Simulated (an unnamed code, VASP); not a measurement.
## One calculation of W2N, two programs

```
W N
1.0
     2.83603    0.00000    0.00000
    -1.41802    2.45608    0.00000
     0.00000    0.00000   17.59437
W N
6 3
Cartesian
  0.0000 0.0000 1.3330
  0.0000 0.0000 16.2614
  0.0000 1.6374 4.6079
  1.4180 0.8187 12.9865
  0.0000 1.6374 7.3472
  1.4180 0.8187 10.2472
  0.0000 0.0000 8.7972
  0.0000 1.6374 2.6387
  1.4180 0.8187 14.9557
```

Alike in both runs: functional PBE; k mesh 15 × 15 × 2; occupations fermi-dirac, width 0.15 eV; no spin polarisation.

The unnamed code relaxed the structure, and its values are those at the end. VASP's run is a single point on that final structure, the one shown.

```csv
,VASP,unnamed code
version,VASP 6.6.1,unnamed code
potentials or method,"VASP PAW PBE potentials, release 64 (W_sv, N)","scalar-relativistic, plane waves, PAW"
plane-wave cutoff (eV),600,420
valence electrons in the cell,99,99
```

The unnamed code gave:

- gap on the k mesh at the Fermi level (eV): none
- pressure (GPa): 0.0
- rms of the force components (eV/Å): 0.000

What did VASP give for the same quantities?

gap on the k mesh at the Fermi level (eV): none; pressure (GPa): 0.9; rms of the force components (eV/Å): 0.036.

A gap of «none» marks a metal or a gap that the smearing closes.

Neither program's run includes spin-orbit coupling.

Cost of the runs:

|  | unnamed code | VASP |
| --- | --- | --- |
| wall time | 15 s | not given |
| run on | 8 threads | 1 core |
| processor | Intel Xeon 6975P-C (Granite Rapids) | virtual AMD Turin |
| launch command | `dft run input.yaml --threads 8 --pin off --max-ram 24576MiB --backend cpu --events-out ev --progress --plain --runs-dir out` | `mpirun -np 1 vasp_std > vasp.out` |

Each run was timed once on a host shared with other jobs, which can slow it. The unnamed code's time covers its whole relaxation, of 7 steps. The unnamed code was a development build.
